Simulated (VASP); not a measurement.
Write the native input for VASP 6.6.1 that does the following.

```yaml
Task: single point
Functional: r2SCAN50
Potentials_or_basis: VASP PAW PBE potentials, release 64 (As_d, Ga_d)
Cutoff: 440 eV
k_mesh: 4 × 4 × 4
Occupations: fermi-dirac, width 0.05 eV
Spin: no spin polarisation
Dipole_correction: no
Grid_for_exact_exchange_PRECFOCK: Normal
Further_INCAR_settings: ALGO = Normal; EDIFF = 1e-06; NBANDS = 21
Share_of_exact_exchange: 0.5
```

Crystal: GaAs.

```xyz
2
Lattice="0.0000 2.7886 2.7886 2.7886 0.0000 2.7886 2.7886 2.7886 0.0000" Properties=species:S:1:pos:R:3 pbc="T T T"
As    4.1830    4.1830    4.1830
Ga    0.0000    0.0000    0.0000
```

These files were run (other wordings do the same):

POSCAR

```
GaAs
1.0
    0.0000000000      2.7886446409      2.7886446409
    2.7886446409      0.0000000000      2.7886446409
    2.7886446409      2.7886446409      0.0000000000
As Ga
1 1
Direct
    0.7500000000      0.7500000000      0.7500000000
    0.0000000000      0.0000000000      0.0000000000
```

INCAR.step1

```
PREC = Accurate
ENCUT = 440
EDIFF = 1E-5
ISMEAR = -1
SIGMA = 0.05
LREAL = False
LASPH = True
NELM = 120
ALGO = Normal
ISIF = 2
LWAVE = True
LCHARG = False
GGA = PE
NBANDS = 21
GGA_COMPAT = False
```

INCAR.step2

```
PREC = Accurate
ENCUT = 440
EDIFF = 1E-6
ISMEAR = -1
SIGMA = 0.05
LREAL = False
LASPH = True
NELM = 120
ALGO = Normal
ISIF = 2
LWAVE = False
LCHARG = False
METAGGA = R2SCAN
LHFCALC = True
AEXX = 0.5
LMIXTAU = True
PRECFOCK = Normal
ISTART = 1
NBANDS = 21
GGA_COMPAT = False
```

KPOINTS

```
regular mesh
0
Gamma
  4 4 4
```

Potentials or basis: VASP PAW PBE potentials, release 64 (As_d, Ga_d).

Command:

```bash
$ cat potpaw_PBE.64/As_d/POTCAR potpaw_PBE.64/Ga_d/POTCAR > POTCAR
$ cp INCAR.step1 INCAR
$ mpirun -np 1 vasp_std > vasp.out
$ cp INCAR.step2 INCAR
$ mpirun -np 1 vasp_std > vasp.out
```

Results of the run:

* Pressure: 2.1 GPa
* Band gap on the k mesh: 4.15 eV (least direct gap 4.31 eV)

Caveat: the k points lie up to 0.49 Å⁻¹ apart; the PAW data sets were made with another functional, which shifts forces and pressure a little.

It took 20 min on 1 thread of Intel(R) Xeon(R) Platinum 8259CL CPU @ 2.50GHz (Skylake/Cascade Lake), on a shared host, peak memory 0.18 GiB.
